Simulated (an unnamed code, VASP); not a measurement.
## One calculation of GaN, two programs

Contents of INCAR:

```
ALGO = Normal
EDIFF = 1E-6
EDIFFG = -5E-4
ENCUT = 600
GGA = CA
IBRION = 2
ISIF = 3
ISMEAR = 0
LASPH = T
LCHARG = F
LREAL = F
LWAVE = F
NELM = 100
NSW = 80
PREC = Accurate
SIGMA = 0.01
```

Contents of KPOINTS:

```
k-points
0
Gamma
  8 8 5
```

File POSCAR:

```
GaN
1.0
    3.1890000000      0.0000000000      0.0000000000
   -1.5945000000      2.7617550127      0.0000000000
    0.0000000000      0.0000000000      5.1850000000
Ga N
2 2
Direct
    0.3333333333      0.6666666667      0.0000000000
    0.6666666667      0.3333333333      0.5000000000
    0.3333333333      0.6666666667      0.3770000000
    0.6666666667      0.3333333333      0.8770000000
```

Input for the unnamed code:

```yaml
crystal:
  lattice:
    - [3.189, 0.0, 0.0]
    - [-1.5945, 2.7617550127, 0.0]
    - [0.0, 0.0, 5.185]
  atoms:
    - { symbol: Ga, position: [0.3333333333, 0.6666666667, 0.0] }
    - { symbol: Ga, position: [0.6666666667, 0.3333333333, 0.5] }
    - { symbol: "N", position: [0.3333333333, 0.6666666667, 0.377] }
    - { symbol: "N", position: [0.6666666667, 0.3333333333, 0.877] }
scf:
  occupations: { method: fixed }
output:
  forces: true
  stress: true
  eigenvalues: true
hamiltonian:
  xc: lda
kpoints:
  mp_grid: { grid: [8, 8, 5] }
relax:
  f_tol: 0.0005
  max_steps: 60
  cell: { stress_tol: 0.01 }
```

Alike in both runs: task relaxation of cell and atoms; functional LDA; k mesh 8 × 8 × 5; no spin polarisation.

|  | VASP | unnamed code |
| --- | --- | --- |
| version | VASP 6.6.1 | unnamed code |
| potentials or method | VASP PAW LDA potentials, release 64 (Ga_d, N) | scalar-relativistic, plane waves, PAW |
| plane-wave cutoff (eV) | 600 | 420 |
| occupations | gaussian, width 0.01 eV | fixed |
| valence electrons in the cell | 36 | 36 |

```csv
,VASP,unnamed code,unnamed code less VASP
"gap on the k mesh at the Fermi level, each at its own relaxed structure (eV)",2.11,2.13,+0.016
relaxed volume (Å³/atom),11.10,11.05,-0.054
relaxed length of the cell vector where the two differ most in proportion (Å),3.157,3.152,-0.0052
```

LDA's correlation is that of Perdew and Zunger in VASP and of Perdew and Wang (1992) in the unnamed code.

Run times:

- unnamed code: 21 s of wall time on 1 thread of an Intel Xeon at 2.3 GHz, started by `dft run input.yaml --threads 1 --pin off --max-ram 4096MiB --backend cpu --events-out ev --progress --plain --runs-dir out`.

Each run was timed once on a shared host, so it is rough. The unnamed code's time covers its whole relaxation, of 7 steps. The unnamed code was a development build. These times show the scale of the cost.
